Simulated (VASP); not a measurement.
# NbTeS in VASP: single point with PBE+D3(BJ)

Aim: the single point of NbTeS with PBE+D3(BJ).

All numbers are computed with VASP 6.6.1; they aren't measurements. Logs are shortened: lines on timing, memory, paths and dates and some standing lists are left out, and cuts for length are marked.

## Step 1: The cell of the first run

The cell holds a slab with vacuum, 6 atoms: a = 3.487 Å, b = 3.487 Å, c = 24.271 Å, α = 90.00°, β = 90.00°, γ = 120.00°.

## Step 2: Single point, PBE+D3(BJ) (layers slid over each other)

INCAR

```
SYSTEM = NbTeS
PREC = Accurate
ENCUT = 400
EDIFF = 1E-6
ISMEAR = 0
SIGMA = 0.1
LREAL = .FALSE.
LASPH = .TRUE.
NELM = 120
ALGO = Normal
ISIF = 2
LWAVE = .FALSE.
LCHARG = .FALSE.
LDIPOL = .TRUE.
IDIPOL = 3
DIPOL = 0.5 0.5 0.398
GGA = PE
IVDW = 12
NBANDS = 34
GGA_COMPAT = .FALSE.
NELMDL = -8
```

KPOINTS

```
regular mesh
0
G
  12 12 1
  0 0 0
```

POSCAR

```
NbTeS
1.0
    3.4867845546      0.0000000000      0.0000000000
   -1.7433922773      3.0196440018      0.0000000000
    0.0000000000      0.0000000000     24.2706554509
Nb S Te
2 2 2
Direct
    0.0000000000      0.0000000000      0.2664253258
    0.1666666667      0.6666666667      0.5455825055
    0.3333333333      0.6666666667      0.3248914205
    0.5000000000      1.3333333333      0.6040486002
    0.6666666667      0.3333333333      0.1854090842
    0.8333333333      1.0000000000      0.4645662639
```

Potentials or basis: VASP PAW PBE potentials, release 64 (Nb_sv, S, Te).

Run with:

```sh
cat potpaw_PBE.64/Nb_sv/POTCAR potpaw_PBE.64/S/POTCAR potpaw_PBE.64/Te/POTCAR > POTCAR
mpirun -np 1 vasp_std > vasp.out
```

OUTCAR:

```text
SYSTEM = NbTeS
   PREC = Accurate
   ENCUT = 400
   EDIFF = 1E-6
   ISMEAR = 0
   LREAL = .FALSE.
   LASPH = .TRUE.
   NELM = 120
   ISIF = 2
   GGA = PE
   IVDW = 12
   NELMDL = -8
 IVDW          = 12

 ion  position               nearest neighbor table
   1  0.000  0.000  0.266-   3 2.46   3 2.46   3 2.46   5 2.81   5 2.81   5 2.81
   2  0.167  0.667  0.546-   4 2.46   4 2.46   4 2.46   6 2.81   6 2.81   6 2.81
   3  0.333  0.667  0.325-   1 2.46   1 2.46   1 2.46
   4  0.500  0.333  0.604-   2 2.46   2 2.46   2 2.46
   5  0.667  0.333  0.185-   1 2.81   1 2.81   1 2.81
   6  0.833  0.000  0.465-   2 2.81   2 2.81   2 2.81

  LATTYP: Found a hexagonal cell.
 ALAT       =     3.4867845546
 C/A-ratio  =     6.9607556965

  Lattice vectors:

 A1 = (   3.4867845546,   0.0000000000,   0.0000000000)
 A2 = (  -1.7433922773,   3.0196440018,   0.0000000000)
 A3 = (   0.0000000000,   0.0000000000,  24.2706554509)

Analysis of symmetry for initial positions (statically):
=====================================================================
 Subroutine PRICEL returns:
 Original cell was already a primitive cell.

 Routine SETGRP: Setting up the symmetry group for a
 hexagonal supercell.

 Subroutine GETGRP returns: Found  1 space group operations
 (whereof  1 operations were pure point group operations)
 out of a pool of 24 trial point group operations.

The static configuration has the point symmetry C_1 .

Analysis of symmetry for dynamics (positions and initial velocities):
=====================================================================
 Subroutine PRICEL returns:
 Original cell was already a primitive cell.

 Routine SETGRP: Setting up the symmetry group for a
 hexagonal supercell.

 Subroutine GETGRP returns: Found  1 space group operations
 (whereof  1 operations were pure point group operations)
 out of a pool of 24 trial point group operations.

The dynamic configuration has the point symmetry C_1 .

 Subroutine INISYM returns: Found  1 space group operations
 (whereof  1 operations are pure point group operations),
 and found     1 'primitive' translations

----------------------------------------------------------------------------------------

                                     Primitive cell

  volume of cell :     255.5420

  direct lattice vectors                    reciprocal lattice vectors
     3.486784555  0.000000000  0.000000000     0.286797186  0.165582433  0.000000000
    -1.743392277  3.019644002  0.000000000     0.000000000  0.331164866  0.000000000
     0.000000000  0.000000000 24.270655451     0.000000000  0.000000000  0.041202019

  length of vectors
     3.486784555  3.486784555 24.270655451     0.331164866  0.331164866  0.041202019

  position of ions in fractional coordinates (direct lattice)
     0.000000000  0.000000000  0.266425326
     0.166666667  0.666666667  0.545582506
     0.333333333  0.666666667  0.324891421
     0.500000000  0.333333333  0.604048600
     0.666666667  0.333333333  0.185409084
     0.833333333  0.000000000  0.464566264

  ion indices of the primitive-cell ions
   primitive index   ion index
                 1           1
                 2           2
                 3           3
                 4           4
                 5           5
                 6           6

----------------------------------------------------------------------------------------

 KPOINTS: regular mesh

Automatic generation of k-mesh.
 Grid dimensions read from file:
 generate k-points for:   12   12    1

 Generating k-lattice:

  Cartesian coordinates                     Fractional coordinates (reciprocal lattice)
     0.023899766  0.013798536  0.000000000     0.083333333  0.000000000  0.000000000
     0.000000000  0.027597072  0.000000000     0.000000000  0.083333333  0.000000000
     0.000000000  0.000000000  0.041202019     0.000000000  0.000000000  1.000000000

  Length of vectors
     0.027597072  0.027597072  0.041202019

  Shift w.r.t. Gamma in fractional coordinates (k-lattice)
     0.000000000  0.000000000  0.000000000

 Subroutine IBZKPT returns following result:
 ===========================================

 Found     74 irreducible k-points:

 Following reciprocal coordinates:
            Coordinates               Weight
  0.000000  0.000000  0.000000      1.000000
  0.083333  0.000000  0.000000      2.000000
  0.000000  0.083333  0.000000      2.000000
 -0.083333  0.083333  0.000000      2.000000
  0.166667  0.000000  0.000000      2.000000
  0.000000  0.166667  0.000000      2.000000
[... 16 lines left out ...]
  0.166667  0.083333  0.000000      2.000000
 -0.083333  0.250000  0.000000      2.000000
 [... further k-points ...]
   k-points           NKPTS =     74   k-points in BZ     NKDIM =     74   number of bands    NBANDS=     34
   number of dos      NEDOS =    301   number of ions     NIONS =      6
   total plane-waves  NPLWV =  92160
   dimension x,y,z NGX =    24 NGY =   24 NGZ =  160
   dimension x,y,z NGXF=    48 NGYF=   48 NGZF=  320
   ions per type =               2   2   2
   NGX,Y,Z   is equivalent  to a cutoff of  11.44, 11.44, 10.96 a.u.
   NGXF,Y,Z  is equivalent  to a cutoff of  22.89, 22.89, 21.92 a.u.
 SYSTEM =  NbTeS
   PREC   = accura    normal or accurate (medium, high low for compatibility)
   ISTART =      0    job   : 0-new  1-cont  2-samecut
   ICHARG =      2    charge: 1-file 2-atom 10-const
   ISPIN  =      1    spin polarized calculation?
   LNONCOLLINEAR =      F non collinear calculations
   LSORBIT =      F    spin-orbit coupling
   LASPH  =      T    aspherical Exc in radial PAW
   ENCUT  =  400.0 eV  29.40 Ry    5.42 a.u.   5.69  5.69 39.58*2*pi/ulx,y,z
   NELM   =    120;   NELMIN=  2; NELMDL= -8     # of ELM steps
   EDIFF  = 0.1E-05   stopping-criterion for ELM
   LREAL  =      F    real-space projection
   EDIFFG = 0.1E-04   stopping-criterion for IOM
   NSW    =      0    number of steps for IOM
   IBRION =     -1    ionic relax: 0-MD 1-quasi-New 2-CG
   NFREE  =      0    steps in history (QN), initial steepest desc. (CG)
   ISIF   =      2    stress and relaxation
   ISYM   =      2    0-nonsym 1-usesym 2-fastsym
   POTIM  = 0.5000    time-step for ionic-motion
   TEBEG  =    0.0;   TEEND  =   0.0 temperature during run
   PSTRESS=    0.0 pullay stress
   NELECT =      50.0000    total number of electrons
   NUPDOWN=      -1.0000    fix difference up-down
   EMIN   =  10.00;   EMAX   =-10.00  energy-range for DOS
   EFERMI =   0.00;   METHOD = LEGACY
   ISMEAR =     0;   SIGMA  =   0.10  broadening in eV -4-tet -1-fermi 0-gaus
   EFERMI_NEDOS =   21; number of points for ismear=-14 and -15
   IALGO  =     38    algorithm
   IMIX   =      4    mixing-type and parameters
     AMIX     =   0.40;   BMIX     =  1.00
     AMIX_MAG =   1.60;   BMIX_MAG =  1.00
  volume/ion in A,a.u.               =      42.59       287.41
  Fermi-wavevector in a.u.,A,eV,Ry     =   0.950409  1.796013 12.289843  0.903278
  Thomas-Fermi vector in A             =   2.078783
   LORBIT       =      0    0 simple, 1 ext, 2 COOP (PROOUT), +10 PAW based schemes
   GGA     = PE    functional components
   LHFCALC =     F    Hartree Fock is set to
   AEXX    =    0.0000 exact exchange contribution
   IVDW    =    12    specifies the selected vdW correction
   LEPSILON=     F    determine dielectric tensor
   LRPA    =     F    only Hartree local field effects (RPA)
 non-spin polarized calculation
 Gauss-broadening in eV      SIGMA  =   0.10
  energy-cutoff  :      400.00
  volume of cell :      255.54
 maximum number of plane-waves:      4665
   NGX = 11   NGY = 11   NGZ = 79

 dipolmoment           0.000000      0.000000     -0.397822 electrons x Angstroem

 number of electron      49.9999998 magnetization

 dipolmoment           0.000000      0.000000      0.049461 electrons x Angstroem

 Free energy of the ion-electron system (eV)
  ---------------------------------------------------
  ext. energy  EPLUGINS =         0.00000000
  ---------------------------------------------------
  free energy    TOTEN  =       -39.16550921 eV

  energy without entropy =      -39.13358284  energy(sigma->0) =      -39.14954602

 E-fermi :   1.9269     XC(G=0):  -6.0041

 val. band max:        1.9256460367   @ k =   0.4167   0.1667   0.0000
 cond. band min:       1.9327543229   @ k =   0.0000   0.0000   0.0000
 fundamental gap:      0.0071082862
 Fermi energy:         1.9269484851

 k-point     1 :       0.0000    0.0000    0.0000
  band No.  band energies     occupation
      1     -53.6131      2.00000
      2     -53.5843      2.00000
      3     -29.6842      2.00000
      4     -29.6562      2.00000
      5     -29.6105      2.00000
      6     -29.6078      2.00000
[... 26 lines left out ...]
     33       5.8118      0.00000
     34       5.8607      0.00000

 k-point     2 :       0.0833    0.0000    0.0000
  band No.  band energies     occupation
      1     -53.6117      2.00000
      2     -53.5830      2.00000
      3     -29.6809      2.00000
      4     -29.6529      2.00000
      5     -29.6268      2.00000
      6     -29.6116      2.00000
[... 26 lines left out ...]
     33       5.6793      0.00000
     34       5.7259      0.00000

 k-point     3 :       0.0000    0.0833    0.0000
  band No.  band energies     occupation
      1     -53.6117      2.00000
      2     -53.5830      2.00000
      3     -29.6809      2.00000
      4     -29.6529      2.00000
      5     -29.6250      2.00000
      6     -29.6133      2.00000
[... 26 lines left out ...]
     33       5.6898      0.00000
     34       5.7227      0.00000

 k-point     4 :      -0.0833    0.0833    0.0000
  band No.  band energies     occupation
      1     -53.6117      2.00000
      2     -53.5830      2.00000
      3     -29.6809      2.00000
      4     -29.6529      2.00000
      5     -29.6248      2.00000
      6     -29.6136      2.00000
[... 26 lines left out ...]
     33       5.6517      0.00000
     34       5.7243      0.00000

 k-point     5 :       0.1667    0.0000    0.0000
  band No.  band energies     occupation
      1     -53.6081      2.00000
      2     -53.5794      2.00000
      3     -29.6764      2.00000
      4     -29.6665      2.00000
      5     -29.6510      2.00000
      6     -29.6397      2.00000
[... 621 lines left out ...]
 k-point    22 :      -0.1667    0.0833    0.0000
  band No.  band energies     occupation
      1     -53.6093      2.00000
      2     -53.5805      2.00000
      3     -29.6754      2.00000
      4     -29.6549      2.00000
      5     -29.6476      2.00000
      6     -29.6298      2.00000
[... 26 lines left out ...]
     33       5.3566      0.00000
     34       5.4651      0.00000

 k-point    23 :       0.1667    0.0833    0.0000
  band No.  band energies     occupation
      1     -53.6050      2.00000
      2     -53.5762      2.00000
      3     -29.7074      2.00000
      4     -29.6839      2.00000
      5     -29.6626      2.00000
      6     -29.6345      2.00000
[... 26 lines left out ...]
     33       5.2750      0.00000
     34       5.3504      0.00000

 k-point    24 :      -0.0833    0.2500    0.0000
  band No.  band energies     occupation
      1     -53.6050      2.00000
      2     -53.5762      2.00000
      3     -29.7052      2.00000
      4     -29.6821      2.00000
      5     -29.6626      2.00000
      6     -29.6356      2.00000
[... 26 lines left out ...]
     33       5.2621      0.00000
     34       5.3699      0.00000

 [... further k-points ...]

------------------------ aborting loop because EDIFF is reached ----------------------------------------

 vacuum level on the upper side and lower side of the slab       (xc-potential included)         0.210        -0.602

 Edisp (eV)   -2.41207

 E8    (eV) :    -1.1005

  FORCE on cell =-STRESS in cart. coord.  units (eV):
  Direction    XX          YY          ZZ          XY          YZ          ZX
  --------------------------------------------------------------------------------------
  -------------------------------------------------------------------------------------
  Total      -0.65427    -0.60594    -0.82937    -0.00737     0.06910     0.12639
  in kB      -4.10209    -3.79910    -5.19994    -0.04618     0.43324     0.79244
  external pressure =       -4.37 kB  Pullay stress =        0.00 kB

 VOLUME and BASIS-vectors are now :
 -----------------------------------------------------------------------------
  energy-cutoff  :      400.00
  volume of cell :      255.54
      direct lattice vectors                 reciprocal lattice vectors
     3.486784555  0.000000000  0.000000000     0.286797186  0.165582433  0.000000000
    -1.743392277  3.019644002  0.000000000     0.000000000  0.331164866  0.000000000
     0.000000000  0.000000000 24.270655451     0.000000000  0.000000000  0.041202019

 POSITION                                       TOTAL-FORCE (eV/Angst)
 -----------------------------------------------------------------------------------
      0.00000      0.00000      6.46632        -0.009896     -0.000292      0.001446
     -0.58113      2.01310     13.24165        -0.006551      0.002851     -0.043930
     -0.00000      2.01310      7.88533        -0.008964     -0.015520      0.121126
      1.16226      1.00655     14.66066         0.015908      0.003145      0.004272
      1.74339      1.00655      4.50000        -0.001082      0.000114      0.019280
      2.90565      0.00000     11.27533         0.010585      0.009703     -0.102195
 -----------------------------------------------------------------------------------
    total drift:                                0.000036     -0.000140     -0.000503

  FREE ENERGIE OF THE ION-ELECTRON SYSTEM (eV)
  ---------------------------------------------------
  free  energy   TOTEN  =       -41.5775790570 eV

  energy  without entropy=      -41.5456526869  energy(sigma->0) =      -41.56161587

 vacuum level on the upper side and lower side of the slab         6.914         6.080
```

It took 21 min on 1 thread of Oxide Virtual Turin-like, shared host; peak memory 0.53 GiB.

What came out:

| Property | Result |
| --- | --- |
| Free energy | -41.5776 eV |
| Largest force | 0.122 eV/Å |
| Band gap on the k mesh | zero (bands 25 and 26 overlap by 1.58 eV) |
| Dispersion energy per atom | -0.402 eV |

Forces in eV/Å, atoms in the order of the input:
```
Nb  -0.010  0.000  0.001
Nb  -0.007  0.003 -0.044
S   -0.009 -0.016  0.121
S    0.016  0.003  0.004
Te  -0.001  0.000  0.019
Te   0.011  0.010 -0.102
```

Levels at points of the mesh, in eV from the Fermi level:
| k point | band 23 | band 24 | band 25 | band 26 | band 27 | band 28 |
| --- | --- | --- | --- | --- | --- | --- |
| (0.00, 0.00, 0.00) | 0.01 | 0.01 | 0.26 | 0.57 | 0.81 | 0.83 |
| (0.50, 0.00, 0.00) | -0.92 | -0.88 | -0.81 | -0.77 | 1.77 | 1.79 |
| (0.00, 0.50, 0.00) | -0.94 | -0.86 | -0.83 | -0.79 | 1.77 | 1.79 |
| (0.50, 0.50, 0.00) | -0.92 | -0.87 | -0.84 | -0.80 | 1.77 | 1.79 |

Caveat: the cell differs from its parent crystal (layers slid over each other); spin-orbit coupling is left out, which moves the levels of the heavy elements.
